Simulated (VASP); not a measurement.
Set up this calculation in VASP 6.6.1, as the native input.

* Task: single point
* Functional: r2SCAN
* Potentials or basis: VASP PAW PBE potentials, release 64 (Zn, Se)
* Cutoff: 550 eV
* k mesh: 8 × 8 × 8
* Occupations: gaussian, width 0.02 eV
* Spin: no spin polarisation
* Dipole correction: no
* Further INCAR settings: ALGO = Normal; EDIFF = 1e-06; NBANDS = 16

The system is ZnSe.

```
Zn Se
1.0
     0.00000    2.83296    2.83296
     2.83296    0.00000    2.83296
     2.83296    2.83296    0.00000
Zn Se
1 1
Direct
  0.00000 0.00000 0.00000
  0.25000 0.25000 0.25000
```

These files were run (other wordings do the same):

POSCAR

```
ZnSe
1.0
    0.0000000000      2.8329613675      2.8329613675
    2.8329613675      0.0000000000      2.8329613675
    2.8329613675      2.8329613675      0.0000000000
Zn Se
1 1
Direct
    0.0000000000      0.0000000000      0.0000000000
    0.2500000000      0.2500000000      0.2500000000
```

INCAR.step1

```
SYSTEM = ZnSe
ALGO = Normal ; EDIFF = 1E-5
ENCUT = 550 ; GGA = PE
GGA_COMPAT = .False. ; ISMEAR = 0
LASPH = .True. ; LCHARG = .False.
LREAL = .False. ; LWAVE = .True.
NBANDS = 16 ; NELM = 120
PREC = Accurate ; SIGMA = 0.02
```

INCAR.step2

```
SYSTEM = ZnSe
ALGO = Normal ; EDIFF = 1E-6
ENCUT = 550 ; GGA_COMPAT = .False.
ISIF = 2 ; ISMEAR = 0
ISTART = 1 ; LASPH = .True.
LCHARG = .False. ; LMIXTAU = .True.
LREAL = .False. ; LWAVE = .False.
METAGGA = R2SCAN ; NBANDS = 16
NELM = 120 ; PREC = Accurate
SIGMA = 0.02
```

KPOINTS

```
k-points
0
Gamma
  8 8 8
  0 0 0
```

Potentials or basis: VASP PAW PBE potentials, release 64 (Zn, Se).

The run is started by

```bash
$ cat potpaw_PBE.64/Zn/POTCAR potpaw_PBE.64/Se/POTCAR > POTCAR
$ cp INCAR.step1 INCAR
$ mpirun -np 1 vasp_std > vasp.out
$ cp INCAR.step2 INCAR
$ mpirun -np 1 vasp_std > vasp.out
```

Results of the run:

- Pressure: 0.1 GPa
- Band gap on the k mesh: 1.87 eV

Caveat: the PAW data sets were made with another functional, which shifts forces and pressure a little.

Run time: 87 s on 1 thread of Intel(R) Xeon(R) Processor (Emerald Rapids), with other jobs on the host, peak memory 0.2 GiB.
